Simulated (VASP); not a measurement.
# C (a cell with a defect) in VASP: further runs, part 3 of 3

VASP 6.6.1. The steps go on from the part before.

### Step 5. Single point, PBEsol

INCAR

```
  ALGO = Normal
  EDIFF = 1E-6
  ENCUT = 1000
  GGA = PS
  GGA_COMPAT = F
  ISIF = 2
  ISMEAR = 0
  LASPH = T
  LCHARG = F
  LREAL = Auto
  LWAVE = F
  NBANDS = 43
  NELM = 120
  PREC = Accurate
  SIGMA = 0.05
```

KPOINTS

```
k-points
0
Gamma
  6 6 6
```

POSCAR

```
C
1.0
    0.0000000000      3.5537981836     -3.5537981836
   -3.5537981836      0.0000000000     -3.5537981836
   -3.5537981836      3.5537981836      0.0000000000
C
15
Direct
    0.2500000000      0.7500000000      0.2500000000
    0.7500000000      0.2500000000      0.2500000000
    0.2500000000      0.2500000000      0.2500000000
    0.7500000000      0.7500000000      0.7500000000
    0.2500000000      0.7500000000      0.7500000000
    0.7500000000      0.2500000000      0.7500000000
    0.2500000000      0.2500000000      0.7500000000
    0.8750000000      0.3750000000      0.3750000000
    0.3750000000      0.3750000000      0.3750000000
    0.7990647794      0.7990647794      0.4799954412
    0.3750000000      0.8750000000      0.3750000000
    0.8750000000      0.3750000000      0.8750000000
    0.3750000000      0.3750000000      0.8750000000
    0.8750000000      0.8750000000      0.8750000000
    0.3750000000      0.8750000000      0.8750000000
```

Potentials or basis: VASP PAW PBE potentials, release 64 (C_h).

On the command line:

```
$ cat potpaw_PBE.64/C_h/POTCAR > POTCAR
$ mpirun -np 1 vasp_std > vasp.out
```

OUTCAR:

```text
EDIFF = 1E-6
   ENCUT = 1000
   GGA = PS
   ISIF = 2
   ISMEAR = 0
   LASPH = T
   LREAL = Auto
   NELM = 120
   PREC = Accurate

 ion  position               nearest neighbor table
   1  0.250  0.750  0.250-
   2  0.750  0.250  0.250-
   3  0.250  0.250  0.250-
   4  0.750  0.750  0.750-  10 1.16
   5  0.250  0.750  0.750-
   6  0.750  0.250  0.750-
   7  0.250  0.250  0.750-
   8  0.875  0.375  0.375-
[... 1321 lines left out ...]
  energy-cutoff  :     1000.00
  volume of cell :       89.77
      direct lattice vectors                 reciprocal lattice vectors
     0.000000000  3.553798184 -3.553798184     0.140694540  0.140694540 -0.140694540
    -3.553798184  0.000000000 -3.553798184    -0.140694540 -0.140694540 -0.140694540
    -3.553798184  3.553798184  0.000000000    -0.140694540  0.140694540  0.140694540

 POSITION                                       TOTAL-FORCE (eV/Angst)
 -----------------------------------------------------------------------------------
     -3.55380      1.77690     -3.55380         0.692355      1.642144      0.666620
     -1.77690      3.55380     -3.55380        -1.642144     -0.692355      0.666620
     -1.77690      1.77690     -1.77690        -0.126504      0.126504     -0.744827
     -5.33070      5.33070     -5.33070       -13.234735     13.234735      7.736573
     -5.33070      3.55380     -3.55380        -0.203857      0.397973      0.470363
     -3.55380      5.33070     -3.55380        -0.397973      0.203857      0.470363
     -3.55380      3.55380     -1.77690         0.091308     -0.091308     -0.399849
     -2.66535      4.44225     -4.44225         2.108446      1.814670      1.902355
     -2.66535      2.66535     -2.66535         0.105969     -0.105969     -0.507403
     -4.54552      4.54552     -5.67943        14.590149    -14.590149    -15.103601
     -4.44225      2.66535     -4.44225        -1.814670     -2.108446      1.902355
     -4.44225      6.21915     -4.44225         0.671068      2.373676      2.299089
     -4.44225      4.44225     -2.66535        -0.003603      0.003603     -0.037139
     -6.21915      6.21915     -6.21915         1.537867     -1.537867     -1.620607
     -6.21915      4.44225     -4.44225        -2.373676     -0.671068      2.299089
 -----------------------------------------------------------------------------------
    total drift:                               -0.000445      0.000445      0.001020

  FREE ENERGIE OF THE ION-ELECTRON SYSTEM (eV)
  ---------------------------------------------------
  free  energy   TOTEN  =      -132.7368014623 eV

  energy  without entropy=     -132.7335273517  energy(sigma->0) =     -132.73516441
```

OSZICAR:

```text
N       E                     dE             d eps       ncg     rms          rms(c)
DAV:   1     0.299251732215E+03    0.29925E+03   -0.47811E+04  5848   0.230E+03
DAV:   2    -0.107847084202E+03   -0.40710E+03   -0.38602E+03  7254   0.347E+02
DAV:   3    -0.137127590057E+03   -0.29281E+02   -0.28868E+02  7568   0.870E+01
DAV:   4    -0.137770670644E+03   -0.64308E+00   -0.64019E+00  7776   0.127E+01
DAV:   5    -0.137785802148E+03   -0.15132E-01   -0.15116E-01  7600   0.202E+00    0.134E+01
DAV:   6    -0.133820764742E+03    0.39650E+01   -0.45244E+00  7120   0.104E+01    0.718E+00
DAV:   7    -0.132807377467E+03    0.10134E+01   -0.36553E+00  7384   0.857E+00    0.229E+00
DAV:   8    -0.132741079242E+03    0.66298E-01   -0.36845E-01  7421   0.293E+00    0.909E-01
DAV:   9    -0.132736748762E+03    0.43305E-02   -0.63952E-02  7232   0.133E+00    0.313E-01
DAV:  10    -0.132736809000E+03   -0.60237E-04   -0.80446E-03  7325   0.501E-01    0.165E-01
DAV:  11    -0.132736812228E+03   -0.32286E-05   -0.15189E-03  7464   0.209E-01    0.550E-02
DAV:  12    -0.132736797093E+03    0.15135E-04   -0.31997E-04  7464   0.989E-02    0.146E-02
DAV:  13    -0.132736801004E+03   -0.39105E-05   -0.35514E-05  7368   0.320E-02    0.658E-03
DAV:  14    -0.132736801462E+03   -0.45846E-06   -0.30800E-06  6072   0.104E-02
   1 F= -.13273680E+03 E0= -.13273516E+03  d E =-.327411E-02
```

It took 11 min on 1 thread of Intel Xeon 6975P-C (Granite Rapids), shared host; peak memory 0.64 GiB.

What came out:

```yaml
Free_energy: -132.7368 eV
Pressure: 7.6 GPa
Largest_force: 25.571 eV/Å
Band_gap_on_the_k_mesh: zero (bands 30 and 31 overlap by 1.30 eV)
```

Forces in eV/Å, atoms in the order of the input:
```
C     0.692   1.642   0.667
C    -1.642  -0.692   0.667
C    -0.127   0.127  -0.745
C   -13.235  13.235   7.737
C    -0.204   0.398   0.470
C    -0.398   0.204   0.470
C     0.091  -0.091  -0.400
C     2.108   1.815   1.902
C     0.106  -0.106  -0.507
C    14.590 -14.590 -15.104
C    -1.815  -2.108   1.902
C     0.671   2.374   2.299
C    -0.004   0.004  -0.037
C     1.538  -1.538  -1.621
C    -2.374  -0.671   2.299
```

Caveat: the cell differs from its parent crystal (atoms taken out, atom 10 moved 0.125 of the way to it and +0.525 Å across, host rigid); the PAW data sets were made with another functional, which shifts forces and pressure a little.

### Step 6. Single point, PBEsol

INCAR

```
ALGO = Normal
EDIFF = 1E-6
ENCUT = 1000
GGA = PS
GGA_COMPAT = False
ISIF = 2
ISMEAR = 0
LASPH = True
LCHARG = False
LREAL = Auto
LWAVE = False
NBANDS = 43
NELM = 120
PREC = Accurate
SIGMA = 0.05
```

KPOINTS is that of step 5.

POSCAR: that of step 5 with these lines changed.

```diff
@@ -17,3 +17,3 @@
     0.3750000000      0.3750000000      0.3750000000
-    0.7990647794      0.7990647794      0.4799954412
+    0.8951034069      0.8951034069      0.3347931863
     0.3750000000      0.8750000000      0.3750000000
```

Potentials or basis: VASP PAW PBE potentials, release 64 (C_h).

On the command line:

```
$ cat potpaw_PBE.64/C_h/POTCAR > POTCAR
$ mpirun -np 1 vasp_std > vasp.out
```

Wall time 17 min (1 thread of Intel Xeon Platinum 8488C (Sapphire Rapids), shared host); peak memory 0.64 GiB.

The run converged. Its results:

```
Free energy            : -138.1594 eV
Pressure               : -5.2 GPa
Largest force          : 5.442 eV/Å
Band gap on the k mesh : zero (bands 30 and 31 overlap by 1.93 eV)
```

Forces on the atoms (eV/Å):
```
C    1.518  0.118 -1.330
C   -0.118 -1.518 -1.330
C    0.038 -0.038 -0.750
C    0.355 -0.355 -0.084
C    0.031  0.679 -0.053
C   -0.679 -0.031 -0.053
C   -0.030  0.030  0.041
C    1.552  1.623  1.847
C   -0.064  0.064  0.381
C   -3.302  3.302  2.796
C   -1.623 -1.552  1.847
C   -0.091 -0.725 -0.744
C    0.037 -0.037  0.031
C    1.649 -1.649 -1.853
C    0.725  0.091 -0.744
```

Stress tensor (GPa, compression positive):
```
-7.90  3.02  0.57
 3.02 -7.90 -0.57
 0.57 -0.57  0.24
```

Levels at points of the mesh, in eV from the Fermi level:
| k point | band 28 | band 29 | band 30 | band 31 | band 32 | band 33 |
| --- | --- | --- | --- | --- | --- | --- |
| (0.00, 0.00, 0.00) | -2.02 | -1.85 | 1.61 | 1.73 | 2.02 | 3.53 |
| (0.50, 0.00, 0.00) | -2.74 | -2.70 | -2.19 | 0.92 | 1.36 | 4.96 |
| (0.00, 0.00, 0.50) | -2.61 | -2.59 | -2.13 | 1.04 | 1.05 | 4.94 |
| (0.50, 0.50, 0.50) | -3.08 | -2.27 | -1.92 | 1.01 | 1.20 | 4.54 |
| (0.50, 0.50, 0.00) | -3.96 | -3.20 | -2.31 | 0.41 | 0.62 | 3.79 |
| (0.00, 0.50, 0.50) | -3.69 | -3.10 | -1.99 | 0.05 | 0.60 | 3.82 |

Caveat: the cell differs from its parent crystal (atoms taken out, atom 10 moved 0.000 of the way to it and -0.175 Å across, host rigid); the PAW data sets were made with another functional, which shifts forces and pressure a little.

### Step 7. Single point, PBEsol

INCAR

```
SYSTEM = C
PREC = Accurate
ENCUT = 1000
EDIFF = 1E-6
ISMEAR = 0
SIGMA = 0.05
LREAL = Auto
LASPH = .TRUE.
NELM = 120
ALGO = Normal
ISIF = 2
LWAVE = .FALSE.
LCHARG = .FALSE.
GGA = PS
NBANDS = 43
GGA_COMPAT = .FALSE.
```

KPOINTS

```
Automatic mesh
0
G
  6 6 6
  0 0 0
```

POSCAR: that of step 6 with these lines changed.

```diff
@@ -17,3 +17,3 @@
     0.3750000000      0.3750000000      0.3750000000
-    0.8951034069      0.8951034069      0.3347931863
+    0.9152068137      0.9152068137      0.2945863725
     0.3750000000      0.8750000000      0.3750000000
```

On the command line:

```
$ cat potpaw_PBE.64/C_h/POTCAR > POTCAR
$ mpirun -np 1 vasp_std > vasp.out
```

Wall time 16 min (1 thread of Intel Xeon Platinum 8488C (Sapphire Rapids), shared host); peak memory 0.65 GiB.

It converged, with:

```
Free energy            : -136.9892 eV
Pressure               : -1.9 GPa
Largest force          : 8.112 eV/Å
Band gap on the k mesh : zero (bands 30 and 31 overlap by 1.67 eV)
```

Forces in eV/Å, atoms in the order of the input:
```
C    2.181  0.814 -2.545
C   -0.814 -2.181 -2.545
C    0.062 -0.062 -0.766
C   -0.161  0.161 -0.022
C    0.155  0.570 -0.140
C   -0.570 -0.155 -0.140
C   -0.035  0.035 -0.004
C    1.295  1.473  1.949
C   -0.029  0.029  0.710
C   -3.565  3.565  6.355
C   -1.473 -1.295  1.949
C   -0.161 -1.552 -1.437
C    0.010 -0.010  0.005
C    1.553 -1.553 -1.932
C    1.552  0.161 -1.437
```

Stress tensor (GPa, compression positive):
```
-6.51  5.70 -0.59
 5.70 -6.51  0.59
-0.59  0.59  7.36
```

Levels at points of the mesh, in eV from the Fermi level:
```
           k point  band 26  band 27  band 28  band 29  band 30  band 31  band 32  band 33  band 34  band 35
(0.00, 0.00, 0.00)    -2.80    -2.01    -1.91    -1.41     1.35     1.78     1.92     3.05     4.11     4.24
(0.50, 0.00, 0.00)    -4.12    -3.27    -2.70    -2.62    -2.05     0.84     1.69     4.05     5.19     5.39
(0.00, 0.00, 0.50)    -4.43    -3.97    -2.48    -2.43    -1.99     1.12     1.15     4.37     5.32     5.45
(0.50, 0.50, 0.50)    -4.20    -4.19    -3.23    -1.99    -1.08     1.01     1.41     3.64     5.26     5.39
(0.50, 0.50, 0.00)    -4.30    -4.15    -3.85    -2.93    -2.34     0.59     0.97     3.67     4.08     6.26
(0.00, 0.50, 0.50)    -4.50    -3.92    -3.46    -2.41    -1.72    -0.12     0.96     3.56     4.44     5.93
```

Caveat: the cell differs from its parent crystal (atoms taken out, atom 10 moved 0.000 of the way to it and -0.350 Å across, host rigid); the PAW data sets were made with another functional, which shifts forces and pressure a little.

### Step 8. The runs side by side

```tsv
cell	gap on the mesh (eV)	pressure (GPa)	largest force (eV/Å)
as given, atomic positions A	none	-10.1	5.86
as given, atomic positions B	none	-0.1	13.87
as given, atomic positions C	none	-7.2	6.37
as given, atomic positions D	none	7.6	25.57
as given, atomic positions E	none	-5.2	5.44
as given, atomic positions F	none	-1.9	8.11
```

Alike in all rows: task single point; level PBEsol; potentials or basis VASP PAW PBE potentials, release 64 (C_h); no spin polarisation; k mesh 6 × 6 × 6; cutoff (eV) 1000; smearing gaussian 0.05 eV.

Caveats: the PAW data sets were made with another functional, which shifts forces and pressure a little.

Total energies depend on the potentials used, so only differences within one code and one set of settings carry meaning.
